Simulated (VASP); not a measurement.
# BeCd4Te (R3m) in VASP: single point with PBE

Aim: the single point of BeCd4Te with PBE.

All numbers are computed with VASP 6.6.1; they aren't measurements. Logs are shortened: lines on timing, memory, paths and dates and some standing lists are left out, and cuts for length are marked.

### 1 The cell of the first run

Symmetry: R3m, No. 160, trigonal system. The conventional cell has a = 6.376 Å, b = 6.376 Å, c = 11.788 Å, α = 90.00°, β = 90.00°, γ = 120.00°. Within 3.5 Å of Be (site symmetry 3m) lie 6 Cd at 2.64 to 2.74 Å. Cd (site symmetry 3m) has 4 Te at 2.89 to 3.82 Å and 9 Cd at 3.01 to 3.54 Å and 3 Be at 3.72 Å within 3.9 Å. Cd (site symmetry m) has 2 Be at 2.64 to 2.74 Å and 7 Cd at 3.01 to 3.54 Å and 3 Te at 3.18 to 3.47 Å within 3.6 Å. Te (site symmetry 3m) has 13 Cd at 2.89 to 3.82 Å and 3 Be at 3.72 Å within 3.9 Å.

The cell was generated, and may not be a known phase.

### 2 Single point, PBE

File INCAR:

```
ALGO = Normal ; EDIFF = 1E-6
ENCUT = 600 ; GGA = PE
GGA_COMPAT = F ; ISIF = 2
ISMEAR = 0 ; LASPH = T
LCHARG = T ; LELF = T
LREAL = F ; LVHAR = T
LWAVE = F ; NBANDS = 37
NELM = 120 ; PREC = Accurate
SIGMA = 0.2
```

File KPOINTS:

```
k-points
0
Gamma
  3 3 3
```

File POSCAR:

```
BeCd4Te
1.0
    3.1880021149      1.8405938792      3.9294217475
   -3.1880021149      1.8405938792      3.9294217475
    0.0000000000     -3.6811877585      3.9294217475
Be Cd Te
1 4 1
Direct
    0.1787995413      0.1787995413      0.1787995413
    0.5569394373      0.5569394373      0.5569394373
    0.1894356341      0.6819387863      0.1894356341
    0.1894356341      0.1894356341      0.6819387863
    0.6819387863      0.1894356341      0.1894356341
    0.8021725768      0.8021725768      0.8021725768
```

Potentials or basis: VASP PAW PBE potentials, release 64 (Be, Cd, Te).

Command:

```console
$ cat potpaw_PBE.64/Be/POTCAR potpaw_PBE.64/Cd/POTCAR potpaw_PBE.64/Te/POTCAR > POTCAR
$ mpirun -np 1 vasp_std > vasp.out
```

OUTCAR:

```text
EDIFF = 1E-6
   ENCUT = 600
   GGA = PE
   ISIF = 2
   ISMEAR = 0
   LASPH = T
   LREAL = F
   NELM = 120
   PREC = Accurate

 ion  position               nearest neighbor table
   1  0.179  0.179  0.179-   3 2.64   5 2.64   4 2.64   3 2.74   5 2.74   4 2.74
   2  0.557  0.557  0.557-   6 2.89   4 3.01   5 3.01   3 3.01   4 3.54   4 3.54   3 3.54   5 3.54
                             3 3.54   5 3.54
   3  0.189  0.682  0.189-   1 2.64   1 2.74   2 3.01   5 3.14   4 3.14   6 3.18   5 3.24   4 3.24
                             6 3.47   6 3.47   2 3.54   2 3.54
   4  0.189  0.189  0.682-   1 2.64   1 2.74   2 3.01   5 3.14   3 3.14   6 3.18   3 3.24   5 3.24
                             6 3.47   6 3.47   2 3.54   2 3.54
   5  0.682  0.189  0.189-   1 2.64   1 2.74   2 3.01   3 3.14   4 3.14   6 3.18   3 3.24   4 3.24
                             6 3.47   6 3.47   2 3.54   2 3.54
   6  0.802  0.802  0.802-   2 2.89   4 3.18   3 3.18   5 3.18   4 3.47   4 3.47   3 3.47   5 3.47
                             3 3.47   5 3.47

  LATTYP: Found a trigonal (rhomboedric) cell.
 ALAT       =     5.3843754125
 COS(alpha) =     0.2988732572

  Lattice vectors:

 A1 = (   3.1880021149,   1.8405938792,   3.9294217475)
 A2 = (  -3.1880021149,   1.8405938792,   3.9294217475)
 A3 = (   0.0000000000,  -3.6811877585,   3.9294217475)

Analysis of symmetry for initial positions (statically):
=====================================================================
 Subroutine PRICEL returns:
 Original cell was already a primitive cell.

 Routine SETGRP: Setting up the symmetry group for a
 trigonal (rhombohedral) supercell.

 Subroutine GETGRP returns: Found  6 space group operations
 (whereof  6 operations were pure point group operations)
 out of a pool of 12 trial point group operations.

The static configuration has the point symmetry C_3v.

Analysis of symmetry for dynamics (positions and initial velocities):
=====================================================================
 Subroutine PRICEL returns:
 Original cell was already a primitive cell.

 Routine SETGRP: Setting up the symmetry group for a
 trigonal (rhombohedral) supercell.

 Subroutine GETGRP returns: Found  6 space group operations
 (whereof  6 operations were pure point group operations)
 out of a pool of 12 trial point group operations.

The dynamic configuration has the point symmetry C_3v.

 Subroutine INISYM returns: Found  6 space group operations
 (whereof  6 operations are pure point group operations),
 and found     1 'primitive' translations

----------------------------------------------------------------------------------------

                                     Primitive cell

  volume of cell :     138.3428

  direct lattice vectors                    reciprocal lattice vectors
     3.188002115  1.840593879  3.929421748     0.156838039  0.090550484  0.084830124
    -3.188002115  1.840593879  3.929421748    -0.156838039  0.090550484  0.084830124
     0.000000000 -3.681187759  3.929421748     0.000000000 -0.181100968  0.084830124

  length of vectors
     5.384375412  5.384375412  5.384375413     0.199984276  0.199984276  0.199984276

  position of ions in fractional coordinates (direct lattice)
     0.178799541  0.178799541  0.178799541
     0.556939437  0.556939437  0.556939437
     0.189435634  0.681938786  0.189435634
     0.189435634  0.189435634  0.681938786
     0.681938786  0.189435634  0.189435634
     0.802172577  0.802172577  0.802172577

  ion indices of the primitive-cell ions
   primitive index   ion index
                 1           1
                 2           2
                 3           3
                 4           4
                 5           5
                 6           6

----------------------------------------------------------------------------------------

 KPOINTS: k-points

Automatic generation of k-mesh.
 Grid dimensions read from file:
 generate k-points for:    3    3    3

 Generating k-lattice:

  Cartesian coordinates                     Fractional coordinates (reciprocal lattice)
     0.052279346  0.030183495  0.028276708     0.333333333  0.000000000 -0.000000000
    -0.052279346  0.030183495  0.028276708     0.000000000  0.333333333 -0.000000000
     0.000000000 -0.060366989  0.028276708    -0.000000000 -0.000000000  0.333333333

  Length of vectors
     0.066661425  0.066661425  0.066661425

  Shift w.r.t. Gamma in fractional coordinates (k-lattice)
     0.000000000  0.000000000  0.000000000

 Subroutine IBZKPT returns following result:
 ===========================================

 Found      6 irreducible k-points:

 Following reciprocal coordinates:
            Coordinates               Weight
  0.000000  0.000000  0.000000      1.000000
  0.333333 -0.000000  0.000000      6.000000
  0.333333  0.333333  0.000000      6.000000
 -0.333333  0.333333  0.000000      6.000000
  0.333333  0.333333  0.333333      2.000000
 -0.333333  0.333333  0.333333      6.000000
   k-points           NKPTS =      6   k-points in BZ     NKDIM =      6   number of bands    NBANDS=     37
   number of dos      NEDOS =    301   number of ions     NIONS =      6
   total plane-waves  NPLWV = 110592
   dimension x,y,z NGX =    48 NGY =   48 NGZ =   48
   dimension x,y,z NGXF=    96 NGYF=   96 NGZF=   96
   ions per type =               1   4   1
   NGX,Y,Z   is equivalent  to a cutoff of  14.82, 14.82, 14.82 a.u.
   NGXF,Y,Z  is equivalent  to a cutoff of  29.64, 29.64, 29.64 a.u.
 SYSTEM =  unknown system
   PREC   = accura    normal or accurate (medium, high low for compatibility)
   ISTART =      0    job   : 0-new  1-cont  2-samecut
   ICHARG =      2    charge: 1-file 2-atom 10-const
   ISPIN  =      1    spin polarized calculation?
   LNONCOLLINEAR =      F non collinear calculations
   LSORBIT =      F    spin-orbit coupling
   LASPH  =      T    aspherical Exc in radial PAW
   ENCUT  =  600.0 eV  44.10 Ry    6.64 a.u.  10.75 10.75 10.75*2*pi/ulx,y,z
   NELM   =    120;   NELMIN=  2; NELMDL= -5     # of ELM steps
   EDIFF  = 0.1E-05   stopping-criterion for ELM
   LREAL  =      F    real-space projection
[... 7 lines left out ...]
   TEBEG  =    0.0;   TEEND  =   0.0 temperature during run
   PSTRESS=    0.0 pullay stress
   NELECT =      56.0000    total number of electrons
   NUPDOWN=      -1.0000    fix difference up-down
   EMIN   =  10.00;   EMAX   =-10.00  energy-range for DOS
   EFERMI =   0.00;   METHOD = LEGACY
   ISMEAR =     0;   SIGMA  =   0.20  broadening in eV -4-tet -1-fermi 0-gaus
   EFERMI_NEDOS =   21; number of points for ismear=-14 and -15
   IALGO  =     38    algorithm
   IMIX   =      4    mixing-type and parameters
     AMIX     =   0.40;   BMIX     =  1.00
     AMIX_MAG =   1.60;   BMIX_MAG =  1.00
  volume/ion in A,a.u.               =      23.06       155.60
  Fermi-wavevector in a.u.,A,eV,Ry     =   1.211022  2.288500 19.953953  1.466574
  Thomas-Fermi vector in A             =   2.346550
   LORBIT       =      0    0 simple, 1 ext, 2 COOP (PROOUT), +10 PAW based schemes
   GGA     = PE    functional components
   LHFCALC =     F    Hartree Fock is set to
   AEXX    =    0.0000 exact exchange contribution
   IVDW    =     0    specifies the selected vdW correction
   LEPSILON=     F    determine dielectric tensor
   LRPA    =     F    only Hartree local field effects (RPA)
 non-spin polarized calculation
 Gauss-broadening in eV      SIGMA  =   0.20
  energy-cutoff  :      600.00
  volume of cell :      138.34
 maximum number of plane-waves:      4618
 NGX is ok and might be reduce to    48

 number of electron      56.0000003 magnetization

 Free energy of the ion-electron system (eV)
  ---------------------------------------------------
  ext. energy  EPLUGINS =         0.00000000
  ---------------------------------------------------
  free energy    TOTEN  =        -8.33272020 eV

  energy without entropy =       -8.30450450  energy(sigma->0) =       -8.31861235

 E-fermi :   3.4528     XC(G=0): -10.2048

 val. band max:        3.3941443952   @ k =   0.3333  -0.0000   0.0000
 cond. band min:       3.7458322839   @ k =   0.3333   0.3333   0.0000
 fundamental gap:      0.3516878887
 Fermi energy:         3.4528344022

 k-point     1 :       0.0000    0.0000    0.0000
  band No.  band energies     occupation
      1      -8.3273      2.00000
      2      -5.9407      2.00000
      3      -5.8312      2.00000
      4      -5.6961      2.00000
      5      -5.6961      2.00000
      6      -5.5874      2.00000
[... 29 lines left out ...]
     36       8.0320      0.00000
     37       8.0320      0.00000

 k-point     2 :       0.3333   -0.0000    0.0000
  band No.  band energies     occupation
      1      -8.1966      2.00000
      2      -5.8423      2.00000
      3      -5.7281      2.00000
      4      -5.6403      2.00000
      5      -5.5974      2.00000
      6      -5.5837      2.00000
[... 29 lines left out ...]
     36       8.7016      0.00000
     37       8.8697      0.00000

 k-point     3 :       0.3333    0.3333    0.0000
  band No.  band energies     occupation
      1      -8.1348      2.00000
      2      -5.8655      2.00000
      3      -5.7195      2.00000
      4      -5.6597      2.00000
      5      -5.5861      2.00000
      6      -5.5223      2.00000
[... 29 lines left out ...]
     36       8.7818      0.00000
     37       9.7675      0.00000

 k-point     4 :      -0.3333    0.3333    0.0000
  band No.  band energies     occupation
      1      -8.1141      2.00000
      2      -5.7406      2.00000
      3      -5.6361      2.00000
      4      -5.6118      2.00000
      5      -5.5350      2.00000
      6      -5.5074      2.00000
[... 29 lines left out ...]
     36       7.9980      0.00000
     37       8.9920      0.00000

 k-point     5 :       0.3333    0.3333    0.3333
  band No.  band energies     occupation
      1      -8.1255      2.00000
      2      -5.9563      2.00000
      3      -5.7933      2.00000
      4      -5.6625      2.00000
      5      -5.6625      2.00000
      6      -5.5621      2.00000
[... 29 lines left out ...]
     36      10.6614      0.00000
     37      10.6614      0.00000

 k-point     6 :      -0.3333    0.3333    0.3333
  band No.  band energies     occupation
      1      -8.0925      2.00000
      2      -5.7614      2.00000
      3      -5.6815      2.00000
      4      -5.6175      2.00000
      5      -5.6005      2.00000
      6      -5.5108      2.00000
[... 29 lines left out ...]
     36       9.5621      0.00000
     37       9.6835      0.00000

------------------------ aborting loop because EDIFF is reached ----------------------------------------

  FORCE on cell =-STRESS in cart. coord.  units (eV):
  Direction    XX          YY          ZZ          XY          YZ          ZX
  --------------------------------------------------------------------------------------
  -------------------------------------------------------------------------------------
  Total        0.1235285      0.1235285      0.1740844      0.0000000     -0.0000000     -0.0000000
  in kB        1.4306105      1.4306105      2.0161092      0.0000000     -0.0000000     -0.0000000
  external PRESSURE =       1.6257767 kB  Pullay stress =       0.0000000 kB

 VOLUME and BASIS-vectors are now :
 -----------------------------------------------------------------------------
  energy-cutoff  :      600.00
  volume of cell :      138.34
      direct lattice vectors                 reciprocal lattice vectors
     3.188002115  1.840593879  3.929421748     0.156838039  0.090550484  0.084830124
    -3.188002115  1.840593879  3.929421748    -0.156838039  0.090550484  0.084830124
     0.000000000 -3.681187759  3.929421748     0.000000000 -0.181100968  0.084830124

 POSITION                                       TOTAL-FORCE (eV/Angst)
 -----------------------------------------------------------------------------------
      0.00000     -0.00000      2.10774        -0.000000     -0.000000      0.061008
      0.00000     -0.00000      6.56535        -0.000000     -0.000000      0.010601
     -1.57010      0.90650      4.16837         0.028693     -0.016566     -0.013057
      0.00000     -1.81300      4.16837        -0.000000      0.033132     -0.013057
      1.57010      0.90650      4.16837        -0.028693     -0.016566     -0.013057
      0.00000     -0.00000      9.45622        -0.000000      0.000000     -0.032437
 -----------------------------------------------------------------------------------
    total drift:                                0.000000      0.000000     -0.000521

  FREE ENERGIE OF THE ION-ELECTRON SYSTEM (eV)
  ---------------------------------------------------
  free  energy   TOTEN  =        -8.3327201973 eV

  energy  without entropy=       -8.3045044981  energy(sigma->0) =       -8.31861235
```

Wall time 40 s (1 thread of Intel Xeon 8481C, shared host); peak memory 0.33 GiB.

Results:

```yaml
Free_energy: -8.3327 eV
Pressure: 0.2 GPa
Largest_force: 0.061 eV/Å
Band_gap_on_the_k_mesh: zero (bands 28 and 29 overlap by 0.98 eV)
```

Forces in eV/Å, atoms in the order of the input:
```
Be   0.000  0.000  0.061
Cd   0.000  0.000  0.011
Cd   0.029 -0.017 -0.013
Cd   0.000  0.033 -0.013
Cd  -0.029 -0.017 -0.013
Te   0.000  0.000 -0.032
```

Caveat: the k points lie up to 0.42 Å⁻¹ apart, too coarse for converged energies and pressures of a metal; spin-orbit coupling is left out, which moves the levels of the heavy elements.

The gap in the log of VASP goes by the Fermi energy; the results here count the filled bands.